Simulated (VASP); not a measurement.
Set up this calculation in VASP 6.6.1, as the native input.

- Task: single point
- Functional: PBEsol
- Potentials or basis: VASP PAW PBE potentials, release 64 (Co, Si)
- Cutoff: 520 eV
- k mesh: 10 × 10 × 10
- Occupations: gaussian, width 0.15 eV
- Spin: no spin polarisation
- Dipole correction: no
- Further INCAR settings: ALGO = Fast; EDIFF = 1e-06; NBANDS = 36

The structure of CoSi lies in POSCAR:

```
CoSi
1.0
    4.3858255225      0.0000000000      0.0000000000
    0.0000000000      4.3858255225      0.0000000000
    0.0000000000      0.0000000000      4.3858255225
Co Si
4 4
Direct
    0.1572485599      0.1294495820      0.1178456964
    0.3543553257      0.8543553257      0.6456446743
    0.6456446743      0.3543553257      0.8543553257
    0.8543553257      0.6456446743      0.3543553257
    0.8433288496      0.8433288496      0.8433288496
    0.6566711504      0.1566711504      0.3433288496
    0.3433288496      0.6566711504      0.1566711504
    0.1566711504      0.3433288496      0.6566711504
```

This cell differs from its parent crystal: atom 1 (Co) moved +0.150 Å towards its neighbour atom 2 (Co) at 2.698 Å.

The input as run:

INCAR

```
SYSTEM = CoSi
PREC = Accurate
ENCUT = 520
EDIFF = 1E-6
ISMEAR = 0
SIGMA = 0.15
LREAL = .FALSE.
LASPH = .TRUE.
NELM = 60
ALGO = Fast
ISIF = 2
LWAVE = .FALSE.
LCHARG = .TRUE.
GGA = PS
LELF = .TRUE.
LVHAR = .TRUE.
NBANDS = 36
```

KPOINTS

```
regular mesh
0
G
  10 10 10
  0 0 0
```

Potentials or basis: VASP PAW PBE potentials, release 64 (Co, Si).

Run with:

```bash
$ cat potpaw_PBE.64/Co/POTCAR potpaw_PBE.64/Si/POTCAR > POTCAR
$ mpirun -np 1 vasp_std > vasp.out
```

It gave:

| Quantity | Value |
| --- | --- |
| Pressure | 1.4 GPa |
| Largest force | 2.024 eV/Å |
| Band gap on the k mesh | zero (bands 26 and 27 overlap by 0.26 eV) |

Caveat: the cell differs from its parent crystal (atom 1 (Co) moved +0.150 Å towards its neighbour atom 2 (Co) at 2.698 Å); the PAW data sets were made with another functional, which shifts forces and pressure a little.

It took 38 min on 1 thread of Oxide Virtual Turin-like Processor, with other jobs on the host, peak memory 1.1 GiB.
